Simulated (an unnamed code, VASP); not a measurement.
# One calculation of LiH, two programs

File POSCAR:

```
LiH
1.0
    0.0000000000      2.0147397500      2.0147397500
    2.0147397500      0.0000000000      2.0147397500
    2.0147397500      2.0147397500      0.0000000000
Li H
1 1
Direct
    0.0000000000      0.0000000000      0.0000000000
    0.5000000000      0.5000000000      0.5000000000
```

File INCAR.step1:

```
SYSTEM = LiH
ALGO = Normal ; EDIFF = 1E-4
ENCUT = 520 ; GGA = PE
ISMEAR = -1 ; LASPH = .True.
LCHARG = .False. ; LREAL = .False.
LWAVE = .True. ; NELM = 80
PREC = Accurate ; SIGMA = 0.02
```

Contents of INCAR.step2:

```
SYSTEM = LiH
ALGO = Normal ; EDIFF = 1E-6
EDIFFG = -0.01 ; ENCUT = 520
IBRION = 2 ; ISIF = 2
ISMEAR = -1 ; ISTART = 1
LASPH = .True. ; LCHARG = .False.
LMIXTAU = .True. ; LREAL = .False.
LWAVE = .False. ; METAGGA = R2SCAN
NELM = 80 ; NSW = 50
PREC = Accurate ; SIGMA = 0.02
```

File KPOINTS:

```
k-points
0
Gamma
  12 12 12
  0 0 0
```

Input for the unnamed code:

```yaml
crystal:
  lattice:
    - [0.0, 2.01473975, 2.01473975]
    - [2.01473975, 0.0, 2.01473975]
    - [2.01473975, 2.01473975, 0.0]
  atoms:
    - { symbol: Li, position: [0.0, 0.0, 0.0] }
    - { symbol: H, position: [0.5, 0.5, 0.5] }
  symmetry: { tolerance: 0.0003 }
hamiltonian:
  xc: r2scan
  pseudopotentials: { kind: paw, paw: { folder: soft_1 } }
basis:
  ecutwfc: 500
magnetization:
  spin_polarized: false
scf:
  occupations: { method: fermi_dirac, width: 0.02 }
kpoints:
  mp_grid: { grid: [12, 12, 12], shift: [0, 0, 0] }
  band_path:
    path:
      - [0.0, 0.0, 0.0]
      - [0.5, 0.0, 0.5]
      - [0.625, 0.25, 0.625]
      - [0.375, 0.375, 0.75]
      - [0.0, 0.0, 0.0]
      - [0.5, 0.5, 0.5]
      - [0.5, 0.25, 0.75]
      - [0.5, 0.0, 0.5]
    npoints: 10
output:
  forces: true
  stress: true
  eigenvalues: true
  write_potential: true
  elf: true
  volumetric_format: npy
  dos: { e_range: [-12, 8], de: 0.05 }
relax:
  max_steps: 30
```

Alike in both runs: task relaxation of the atoms; functional r2SCAN; k mesh 12 × 12 × 12; occupations fermi-dirac, width 0.02 eV; no spin polarisation.

|  | VASP | unnamed code |
| --- | --- | --- |
| version | VASP 6.6.1 | unnamed code |
| potentials or method | VASP PAW PBE potentials, release 64 (Li_sv, H) | PAW plane waves |
| plane-wave cutoff (eV) | 520 | 500 |
| valence electrons in the cell | 4 | 4 |

The unnamed code gave:

```
gap on the k mesh at the Fermi level, each at its own relaxed structure (eV) : 3.64
```

Task: What did VASP give for the same quantities?

Result: gap on the k mesh at the Fermi level, each at its own relaxed structure (eV): 3.59.

VASP's potentials were made for PBE, not for r2SCAN. The unnamed code's warnings: stress scf threshold loose.

Noted on VASP's run: the cutoff is under 1.25 times that of the potentials, so the pressure is a little rough; the relaxation stopped at its first step, so nothing moved.

Run times:

|  | unnamed code | VASP |
| --- | --- | --- |
| wall time | 2.3 s | not given |
| run on | 2 threads | 1 core |
| processor | Arm Neoverse V1 | virtual AMD Turin |
| launch command | `dft run input.yaml --threads 2 --pin off --max-ram 5632MiB --backend cpu --events-out ev --progress --plain --runs-dir out` | `mpirun -np 1 vasp_std > vasp.out` |

Each run was timed once on a shared host, so it is rough. The unnamed code's time covers its whole relaxation. The unnamed code was a development build. These times show the scale of the cost.
